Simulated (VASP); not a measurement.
# CuI (P4/nmm) in VASP: single point with PBEsol

Aim: the single point of CuI with PBEsol.

All numbers are computed with VASP 6.6.1; they aren't measurements. Logs are shortened: lines on timing, memory, paths and dates and some standing lists are left out, and cuts for length are marked.

## Step 1: The cell of the first run

It takes space group P4/nmm (No. 129, tetragonal). The conventional cell has a = 4.006 Å, b = 4.006 Å, c = 6.474 Å, α = 90.00°, β = 90.00°, γ = 90.00°. Within 3.5 Å of Cu (site symmetry -4m2) lie 4 I at 2.62 Å and 4 Cu at 2.83 Å. Within 3.5 Å of I (site symmetry 4mm) lie 4 Cu at 2.62 Å.

## Step 2: Single point, PBEsol, non-collinear spin, zero start, spin-orbit coupling

File INCAR:

```
SYSTEM = CuI
PREC = Accurate
ENCUT = 600
EDIFF = 1E-6
ISMEAR = 0
SIGMA = 0.01
LREAL = .False.
LASPH = .True.
NELM = 200
ALGO = Normal
ISIF = 2
LWAVE = .False.
LCHARG = .False.
MAGMOM = 0 0 0 0 0 0 0 0 0 0 0 0
LORBIT = 11
LSORBIT = .True.
GGA_COMPAT = .False.
LORBMOM = .True.
LMAXMIX = 4
GGA = PS
NBANDS = 50
```

File KPOINTS:

```
regular mesh
0
Gamma
  6 6 4
  0 0 0
```

File POSCAR:

```
CuI
1.0
    4.0056276822      0.0000000000      0.0000000000
    0.0000000000      4.0056276822      0.0000000000
    0.0000000000      0.0000000000      6.4736384715
Cu I
2 2
Direct
    0.0000000000      0.0000000000      0.0000000000
    0.5000000000      0.5000000000      0.0000000000
    0.0000000000      0.5000000000      0.2614620756
    0.5000000000      0.0000000000      0.7385379244
```

Potentials or basis: VASP PAW PBE potentials, release 64 (Cu, I).

Run with:

```bash
cat potpaw_PBE.64/Cu/POTCAR potpaw_PBE.64/I/POTCAR > POTCAR
mpirun -np 1 vasp_ncl > vasp.out
```

OUTCAR:

```text
SYSTEM = CuI
   PREC = Accurate
   ENCUT = 600
   EDIFF = 1E-6
   ISMEAR = 0
   LREAL = .False.
   LASPH = .True.
   NELM = 200
   ISIF = 2
   LORBIT = 11
   LSORBIT = .True.
   GGA = PS

 ion  position               nearest neighbor table
   1  0.000  0.000  0.000-   3 2.62   4 2.62   3 2.62   4 2.62
   2  0.500  0.500  0.000-   3 2.62   4 2.62   4 2.62   3 2.62
   3  0.000  0.500  0.261-   1 2.62   2 2.62   1 2.62   2 2.62
   4  0.500  0.000  0.739-   1 2.62   2 2.62   2 2.62   1 2.62

  LATTYP: Found a simple tetragonal cell.
 ALAT       =     4.0056276822
 C/A-ratio  =     1.6161358431

  Lattice vectors:

 A1 = (   4.0056276822,   0.0000000000,   0.0000000000)
 A2 = (   0.0000000000,   4.0056276822,   0.0000000000)
 A3 = (   0.0000000000,   0.0000000000,   6.4736384715)

Analysis of symmetry for initial positions (statically):
=====================================================================
 Subroutine PRICEL returns:
 Original cell was already a primitive cell.

 Routine SETGRP: Setting up the symmetry group for a
 simple tetragonal supercell.

 Subroutine GETGRP returns: Found 16 space group operations
 (whereof  8 operations were pure point group operations)
 out of a pool of 16 trial point group operations.

The static configuration has the point symmetry D_2d.
 The point group associated with its full space group is D_4h.

Analysis of symmetry for dynamics (positions and initial velocities):
=====================================================================
 Subroutine PRICEL returns:
 Original cell was already a primitive cell.

 Routine SETGRP: Setting up the symmetry group for a
 simple tetragonal supercell.

 Subroutine GETGRP returns: Found 16 space group operations
 (whereof  8 operations were pure point group operations)
 out of a pool of 16 trial point group operations.

The dynamic configuration has the point symmetry D_2d.
 The point group associated with its full space group is D_4h.

Analysis of structural, dynamic, and magnetic symmetry:
=====================================================================
 Subroutine PRICEL returns:
 Original cell was already a primitive cell.

 Routine SETGRP: Setting up the symmetry group for a
 simple tetragonal supercell.

 Subroutine GETGRP returns: Found 16 space group operations
 (whereof  8 operations were pure point group operations)
 out of a pool of 16 trial point group operations.

The overall configuration has the point symmetry D_2d.
 The point group associated with its full space group is D_4h.

 Subroutine INISYM returns: Found 16 space group operations
 (whereof  8 operations are pure point group operations),
 and found     1 'primitive' translations

----------------------------------------------------------------------------------------

                                     Primitive cell

  volume of cell :     103.8699

  direct lattice vectors                    reciprocal lattice vectors
     4.005627682  0.000000000  0.000000000     0.249648764  0.000000000  0.000000000
     0.000000000  4.005627682  0.000000000     0.000000000  0.249648764  0.000000000
     0.000000000  0.000000000  6.473638472     0.000000000  0.000000000  0.154472636

  length of vectors
     4.005627682  4.005627682  6.473638472     0.249648764  0.249648764  0.154472636

  position of ions in fractional coordinates (direct lattice)
     0.000000000  0.000000000  0.000000000
     0.500000000  0.500000000  0.000000000
     0.000000000  0.500000000  0.261462076
     0.500000000  0.000000000  0.738537924

  ion indices of the primitive-cell ions
   primitive index   ion index
                 1           1
                 2           2
                 3           3
                 4           4

----------------------------------------------------------------------------------------

 KPOINTS: regular mesh

Automatic generation of k-mesh.
 Grid dimensions read from file:
[... 111 lines left out ...]
  ---------------------------------------------------
  free energy    TOTEN  =       -12.91220887 eV

  energy without entropy =      -12.91220887  energy(sigma->0) =      -12.91220887

 E-fermi :   5.1454     XC(G=0):  -9.4372

 val. band max:        5.0983785001   @ k =   0.0000   0.0000   0.0000
 cond. band min:       6.4133041718   @ k =   0.0000   0.0000   0.0000
 fundamental gap:      1.3149256717
 Fermi energy:         5.1454373855

 k-point     1 :       0.0000    0.0000    0.0000
  band No.  band energies     occupation
      1      -9.2886      1.00000
      2      -9.2886      1.00000
      3      -8.5154      1.00000
      4      -8.5154      1.00000
      5      -1.3041      1.00000
      6      -1.3041      1.00000
[... 1213 lines left out ...]
     47      10.9047      0.00000
     48      10.9047      0.00000

 [... further k-points ...]

 [bands above 48 left out]

------------------------ aborting loop because EDIFF is reached ----------------------------------------

  FORCE on cell =-STRESS in cart. coord.  units (eV):
  Direction    XX          YY          ZZ          XY          YZ          ZX
  --------------------------------------------------------------------------------------
  -------------------------------------------------------------------------------------
  Total        0.1325170      0.1325170      0.1643569      0.0000000      0.0000000      0.0000000
  in kB        2.0440547      2.0440547      2.5351811      0.0000000      0.0000000      0.0000000
  external PRESSURE =       2.2077635 kB  Pullay stress =       0.0000000 kB

 VOLUME and BASIS-vectors are now :
 -----------------------------------------------------------------------------
  energy-cutoff  :      600.00
  volume of cell :      103.87
      direct lattice vectors                 reciprocal lattice vectors
     4.005627682  0.000000000  0.000000000     0.249648764  0.000000000  0.000000000
     0.000000000  4.005627682  0.000000000     0.000000000  0.249648764  0.000000000
     0.000000000  0.000000000  6.473638472     0.000000000  0.000000000  0.154472636

 POSITION                                       TOTAL-FORCE (eV/Angst)
 -----------------------------------------------------------------------------------
      0.00000      0.00000      0.00000         0.000000      0.000000     -0.000000
      2.00281      2.00281      0.00000         0.000000     -0.000000     -0.000000
      0.00000      2.00281      1.69261         0.000000      0.000000      0.050921
      2.00281      0.00000      4.78103         0.000000     -0.000000     -0.050921
 -----------------------------------------------------------------------------------
    total drift:                                0.000000     -0.000000      0.000000

  FREE ENERGIE OF THE ION-ELECTRON SYSTEM (eV)
  ---------------------------------------------------
  free  energy   TOTEN  =       -12.9122088666 eV

  energy  without entropy=      -12.9122088666  energy(sigma->0) =      -12.91220887

 orbital moment (x)

 # of ion     p       d       tot
 ----------------------------------------
  1         0.000   0.000   0.000
  2         0.000   0.000   0.000
  3         0.000   0.000   0.000
  4         0.000   0.000   0.000
 ----------------------------------------
            0.000   0.000   0.000

 orbital moment (y)

 # of ion     p       d       tot
 ----------------------------------------
  1         0.000  -0.000  -0.000
  2        -0.000  -0.000  -0.000
  3        -0.000  -0.000  -0.000
  4        -0.000  -0.000  -0.000
 ----------------------------------------
           -0.000  -0.000  -0.000

 orbital moment (z)

 # of ion     p       d       tot
 ----------------------------------------
  1         0.000  -0.000  -0.000
  2         0.000  -0.000  -0.000
  3         0.000   0.000   0.000
  4         0.000   0.000   0.000
 ----------------------------------------
            0.000  -0.000  -0.000

 Spin-Orbit-Coupling matrix elements

 Ion:    1  E_soc:     -0.0108279
 l=   1
     0.0000000    -0.0004446    -0.0004786
    -0.0004446     0.0000000    -0.0004446
    -0.0004786    -0.0004446     0.0000000
 l=   2
     0.0000000    -0.0002350     0.0000000    -0.0002350    -0.0011154
    -0.0002350     0.0000000    -0.0007365    -0.0003678    -0.0003100
     0.0000000    -0.0007365     0.0000000    -0.0007365     0.0000000
    -0.0002350    -0.0003678    -0.0007365     0.0000000    -0.0003100
    -0.0011154    -0.0003100     0.0000000    -0.0003100     0.0000000
 l=   3
     0.0000000     0.0000000     0.0000000     0.0000000     0.0000000     0.0000000     0.0000000
     0.0000000     0.0000000     0.0000000     0.0000000     0.0000000     0.0000000     0.0000000
     0.0000000     0.0000000     0.0000000     0.0000000     0.0000000     0.0000000     0.0000000
     0.0000000     0.0000000     0.0000000     0.0000000     0.0000000     0.0000000     0.0000000
[... 49 lines left out ...]
 l=   2
     0.0000000    -0.0000218     0.0000000    -0.0000218    -0.0000948
    -0.0000218     0.0000000    -0.0000668    -0.0000198    -0.0000373
     0.0000000    -0.0000668     0.0000000    -0.0000668     0.0000000
    -0.0000218    -0.0000198    -0.0000668     0.0000000    -0.0000373
    -0.0000948    -0.0000373     0.0000000    -0.0000373     0.0000000
 l=   3
     0.0000000     0.0000000     0.0000000     0.0000000     0.0000000     0.0000000     0.0000000
     0.0000000     0.0000000     0.0000000     0.0000000     0.0000000     0.0000000     0.0000000
     0.0000000     0.0000000     0.0000000     0.0000000     0.0000000     0.0000000     0.0000000
     0.0000000     0.0000000     0.0000000     0.0000000     0.0000000     0.0000000     0.0000000
     0.0000000     0.0000000     0.0000000     0.0000000     0.0000000     0.0000000     0.0000000
     0.0000000     0.0000000     0.0000000     0.0000000     0.0000000     0.0000000     0.0000000
     0.0000000     0.0000000     0.0000000     0.0000000     0.0000000     0.0000000     0.0000000

 total charge

# of ion       s       p       d       tot
------------------------------------------
    1        0.334   0.308   9.310   9.952
    2        0.334   0.308   9.310   9.952
    3        1.504   2.735   0.056   4.296
    4        1.504   2.735   0.056   4.296
--------------------------------------------------
tot          3.676   6.087  18.733  28.496

 magnetization (x)

# of ion       s       p       d       tot
------------------------------------------
    1        0.000   0.000   0.000   0.000
    2        0.000   0.000   0.000   0.000
    3        0.000   0.000   0.000   0.000
    4        0.000   0.000   0.000   0.000
--------------------------------------------------
tot          0.000   0.000   0.000   0.000

 magnetization (y)

# of ion       s       p       d       tot
------------------------------------------
    1       -0.000   0.000   0.000  -0.000
    2        0.000   0.000   0.000   0.000
    3        0.000  -0.000   0.000  -0.000
    4        0.000   0.000   0.000   0.000
--------------------------------------------------
tot         -0.000  -0.000   0.000  -0.000

 magnetization (z)

# of ion       s       p       d       tot
------------------------------------------
    1        0.000  -0.000  -0.000   0.000
    2        0.000   0.000  -0.000  -0.000
    3        0.000   0.000   0.000   0.000
    4        0.000   0.000   0.000   0.000
--------------------------------------------------
tot          0.000  -0.000  -0.000   0.000
```

Wall time 6.4 min (1 thread of Oxide Virtual Turin-like, shared host); peak memory 0.56 GiB.

What came out:

```yaml
Free_energy: -12.9122 eV
Pressure: 0.2 GPa
Largest_force: 0.051 eV/Å
Net_moment: 0.00 μB per cell
Valence_electrons_inside_the_program's_atomic_spheres: Cu 9.95; I 4.30
```

Forces on the atoms (eV/Å):
```
Cu   0.000  0.000  0.000
Cu   0.000  0.000  0.000
I    0.000  0.000  0.051
I    0.000  0.000 -0.051
```

Moments on the atoms (μB; x, y, z):
```
Cu  0.00 0.00 0.00
Cu  0.00 0.00 0.00
I   0.00 0.00 0.00
I   0.00 0.00 0.00
```

Caveat: the PAW data sets were made with another functional, which shifts forces and pressure a little; this functional lacks dispersion, which binds layers or chains, so the pressure and a relaxed spacing across them are unreliable.
